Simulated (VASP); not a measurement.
# Si8O17 (a cell with a defect): single point with PBE

System: Si8O17 (a cell with a defect).

```
CELL_PARAMETERS angstrom
0.00000 5.08139 7.09441
5.08139 0.00000 7.09441
5.08139 5.08139 0.00000
ATOMIC_POSITIONS crystal
Si 0.22088 0.26893 0.46222
Si 0.77156 0.75748 0.94233
Si 0.09060 0.68151 0.11395
Si 0.53485 0.20132 0.64597
Si 0.44635 0.82553 0.37390
Si 0.91176 0.34197 0.87008
Si 0.04532 0.98794 0.26539
Si 0.50146 0.50800 0.80496
O 0.02683 0.28066 0.64157
O 0.63212 0.74771 0.17350
O 0.47508 0.34707 0.78540
O 0.98772 0.84910 0.25312
O 0.33286 0.29310 0.57085
O 0.94296 0.76845 0.96095
O 0.26283 0.83948 0.34279
O 0.69233 0.37809 0.92108
O 0.04680 0.14937 0.04569
O 0.53199 0.65073 0.58103
O 0.37217 0.04886 0.38682
O 0.88069 0.55037 0.86177
O 0.29870 0.66006 0.96029
O 0.67902 0.23048 0.41345
O 0.13995 0.45952 0.26250
O 0.63518 0.96266 0.77482
O 0.88588 0.11448 0.46185
```

```
Program             : VASP 6.6.1
Task                : single point
Functional          : PBE
Potentials or basis : VASP PAW PBE potentials, release 64 (Si, O_h)
Cutoff              : 1000 eV
k mesh              : 1 × 1 × 1
Occupations         : fermi-dirac, width 0.01 eV
Spin                : no spin polarisation
```

- Pressure: 1.0 GPa
- Largest force: 0.051 eV/Å

Forces in eV/Å, atoms in the order of the input:
```
Si  -0.002  0.004 -0.001
Si  -0.002 -0.013  0.003
Si  -0.003 -0.006 -0.010
Si   0.015 -0.009 -0.027
Si   0.002  0.002  0.000
Si  -0.009  0.000  0.009
Si   0.002  0.017  0.007
Si   0.003 -0.002  0.005
O    0.002  0.001  0.000
O    0.004 -0.001  0.000
O   -0.001  0.000  0.003
O    0.001  0.000 -0.002
O   -0.002 -0.005 -0.006
O    0.003  0.003  0.003
O   -0.005  0.002  0.003
O    0.000  0.005  0.001
O    0.001  0.000  0.002
O   -0.002 -0.003  0.001
O   -0.001  0.000 -0.002
O   -0.001  0.002 -0.003
O   -0.002  0.001 -0.001
O    0.019 -0.040 -0.019
O    0.003  0.001  0.001
O   -0.003  0.008  0.003
O   -0.022  0.035  0.031
```

Stress tensor (GPa, compression positive):
```
 1.25 -1.11 -2.72
-1.11  0.35  2.20
-2.72  2.20  1.37
```

Levels at points of the mesh, in eV from the Fermi level:
```tsv
k point	band 64	band 65	band 66	band 67	band 68	band 69	band 70	band 71
(0.00, 0.00, 0.00)	-1.26	-1.14	-1.06	-0.25	4.37	4.65	7.58	7.77
```

Run time: 5.4 min on 1 thread of Intel(R) Xeon(R) Platinum 8259CL CPU @ 2.50GHz (Skylake/Cascade Lake), on a shared host, peak memory 1 GiB.

Caveat: the k points lie up to 0.98 Å⁻¹ apart, too coarse for converged energies, forces and pressures.
